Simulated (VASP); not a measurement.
# Mg3S2: relaxation of cell and atoms with PBE

Mg3S2:

```
Mg S
1.0
     4.15585    0.00000    0.00000
     0.00000    5.11247    0.00000
     0.00000    0.00000    6.16320
Mg S
3 2
Direct
  0.00000 0.00000 0.50000
  0.50000 0.00000 0.00000
  0.00000 0.00000 0.00000
  0.50000 0.50000 0.50000
  0.50000 0.00000 0.50000
```

The cell was generated, and may not be a known phase.

- Program: VASP 6.6.1
- Task: relaxation of cell and atoms
- Functional: PBE
- Potentials or basis: VASP PAW PBE potentials, release 64 (Mg, S)
- Cutoff: 600 eV
- k mesh: 4 × 3 × 3
- Occupations: gaussian, width 0.2 eV
- Spin: no spin polarisation
- Dipole correction: no
- Further INCAR settings: ALGO = Normal; EDIFF = 1e-07; IBRION = 2; EDIFFG = -0.08; NSW = 36; ISIF = 3

- Relaxed volume: 29.10 Å³/atom
- Relaxed cell: a = 5.535 Å, b = 4.663 Å, c = 5.637 Å, α = 90.00°, β = 90.00°, γ = 90.00°
- Space group after relaxing (to 0.1 Å): Pmmm (No. 47)
- Energy gained by relaxing: 956.9 meV/atom
- Ionic steps: 10
- Pressure after relaxing: 0.2 GPa
- Band gap on the k mesh: zero (bands 9 and 10 overlap by 0.13 eV)

Stress tensor (GPa, compression positive):
```
 0.31  0.00  0.00
 0.00  0.37  0.00
 0.00  0.00 -0.01
```

Step by step:
| step | energy change (eV) | largest force (eV/Å) | pressure (GPa) | volume (Å³) |
| --- | --- | --- | --- | --- |
| 1 | 0.0000 | 0.0000 | 15.28 | 130.95 |
| 2 | -4.4196 | 0.0000 | -3.34 | 176.36 |
| 3 | -4.4930 | 0.0000 | -1.68 | 163.18 |
| 4 | -4.5158 | 0.0000 | -2.51 | 168.16 |
| 5 | -4.5174 | 0.0000 | -2.33 | 166.95 |
| 6 | -4.6997 | 0.0000 | -1.33 | 156.79 |
| 7 | -4.7536 | 0.0000 | -0.27 | 149.69 |
| 8 | -4.7548 | 0.0000 | -0.02 | 148.30 |
| 9 | -4.7701 | 0.0000 | 0.04 | 147.34 |
| 10 | -4.7844 | 0.0000 | 0.22 | 145.51 |

Final structure:
```
CELL_PARAMETERS angstrom
5.53542 0.00000 0.00000
0.00000 4.66303 0.00000
0.00000 0.00000 5.63722
ATOMIC_POSITIONS crystal
Mg 0.00000 0.00000 0.50000
Mg 0.50000 0.00000 0.00000
Mg 0.00000 0.00000 0.00000
S 0.50000 0.50000 0.50000
S 0.50000 0.00000 0.50000
```

Levels at points of the mesh, in eV from the Fermi level:
```
           k point  band 5  band 6  band 7  band 8  band 9  band 10  band 11  band 12  band 13
(0.00, 0.00, 0.00)   -4.50   -4.06   -0.42   -0.22   -0.19     1.05     1.05     2.63     3.23
(0.50, 0.00, 0.00)   -4.39   -2.05   -1.99   -0.42   -0.16     0.06     2.28     2.43     4.53
```

Run time: 7.3 min on 1 thread of Intel(R) Xeon(R) Processor (Emerald Rapids), with other jobs on the host, peak memory 0.27 GiB.

Caveat: the k points lie up to 0.45 Å⁻¹ apart in the final cell; semilocal functionals underestimate gaps, and a narrow one can read as zero; a cell axis changed by over 15 % at a fixed basis, so the end point is rough.
